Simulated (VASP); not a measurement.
The system is BeCu2O2.

```xyz
5
Lattice="-1.7433 1.7433 5.6518 1.7433 -1.7433 5.6518 1.7433 1.7433 -5.6518" Properties=species:S:1:pos:R:3 pbc="T T T"
Be    0.0000    0.0000    0.0000
Cu    0.0000    1.7433    2.8259
Cu    1.7433    0.0000    2.8259
O     0.0000    0.0000    7.2457
O     0.0000    0.0000    4.0578
```

| Item | Value |
| --- | --- |
| Program | VASP 6.6.1 |
| Task | relaxation of cell and atoms |
| Functional | PBEsol |
| Potentials or basis | VASP PAW PBE potentials, release 64 (Be, Cu, O) |
| Cutoff | 600 eV |
| k mesh | 8 × 8 × 8 |
| Occupations | fermi-dirac, width 0.03 eV |
| Spin | no spin polarisation |

At the start: pressure -13.5 GPa; volume 13.74 Å³/atom.

Question: Where does the relaxation end?

Answer: Over 32 steps the energy falls by 245.1 meV/atom and the volume is 10.28 Å³/atom (-25.2 %); space group I4/mmm (No. 139, to 0.1 Å) before and after.

Step by step:
| step | energy change (eV) | largest force (eV/Å) | pressure (GPa) | volume (Å³) |
| --- | --- | --- | --- | --- |
| 1 | 0.0000 | 0.0606 | -13.47 | 68.70 |
| 2 | -0.4696 | 1.8182 | 3.21 | 57.84 |
| 3 | -0.4785 | 1.5417 | 0.15 | 59.04 |
| 4 | -0.7481 | 1.4798 | 0.77 | 56.34 |
| 5 | -0.9319 | 0.1458 | 11.93 | 48.47 |
| 6 | -1.0025 | 1.0587 | 4.94 | 52.02 |
| 7 | -1.0236 | 0.7927 | 6.54 | 50.92 |
| 8 | -1.0090 | 0.6195 | -6.73 | 54.54 |
| 9 | -1.0820 | 0.0804 | -0.19 | 52.56 |
| 10 | -1.0819 | 0.0660 | -0.37 | 52.59 |
| 11 | -1.0869 | 0.0485 | -0.41 | 52.49 |
| 12 | -1.1046 | 0.0080 | -0.02 | 52.16 |
| 13 | -1.1440 | 0.1505 | 0.74 | 51.46 |
| 14 | -1.1721 | 0.6569 | 3.62 | 49.86 |
| 15 | -1.1784 | 0.4476 | 2.13 | 50.51 |
| 16 | -1.1796 | 0.5291 | 2.65 | 50.26 |
| 17 | -1.1808 | 0.5341 | 2.71 | 50.26 |
| 18 | -1.1841 | 0.5484 | 2.68 | 50.25 |
| 19 | -1.1879 | 0.5798 | 2.62 | 50.22 |
| 20 | -1.1821 | 0.6308 | 2.56 | 50.16 |
| 21 | -1.1881 | 0.5931 | 2.58 | 50.21 |
| 22 | -1.1918 | 0.5663 | 2.38 | 50.29 |
| 23 | -1.2014 | 0.4887 | 1.79 | 50.51 |
| 24 | -1.2154 | 0.3390 | 0.47 | 50.96 |
| 25 | -1.2232 | 0.0709 | -1.32 | 51.87 |
| 26 | -1.2236 | 0.1176 | -1.06 | 51.70 |
| 27 | -1.2247 | 0.0683 | -0.62 | 51.58 |
| 28 | -1.2252 | 0.0017 | -0.04 | 51.42 |
| 29 | -1.2252 | 0.0005 | 0.04 | 51.41 |
| 30 | -1.2253 | 0.0003 | 0.03 | 51.41 |
| 31 | -1.2253 | 0.0001 | 0.11 | 51.41 |
| 32 | -1.2254 | 0.0023 | 0.03 | 51.40 |

Final structure:
```
Be Cu O
1.0
    -1.55257    1.55257    5.33119
     1.55257   -1.55257    5.33119
     1.55257    1.55257   -5.33119
Be Cu O
1 2 2
Direct
  0.00000 0.00000 0.00000
  0.75000 0.25000 0.50000
  0.25000 0.75000 0.50000
  0.60760 0.60760 0.00000
  0.39240 0.39240 0.00000
```

Caveat: the volume moved by over 15 % at a fixed basis, so the end points are rough; the PAW data sets were made with another functional, which shifts forces and pressure a little.

Run time: the PBEsol cell relaxation behind this (5 atoms in its input) needed 87 min (wall time) on one MPI rank of Intel Xeon Platinum 8259CL (Skylake/Cascade Lake). The command was `mpirun -np 1 vasp_std > vasp.out`. The host was shared with other jobs.
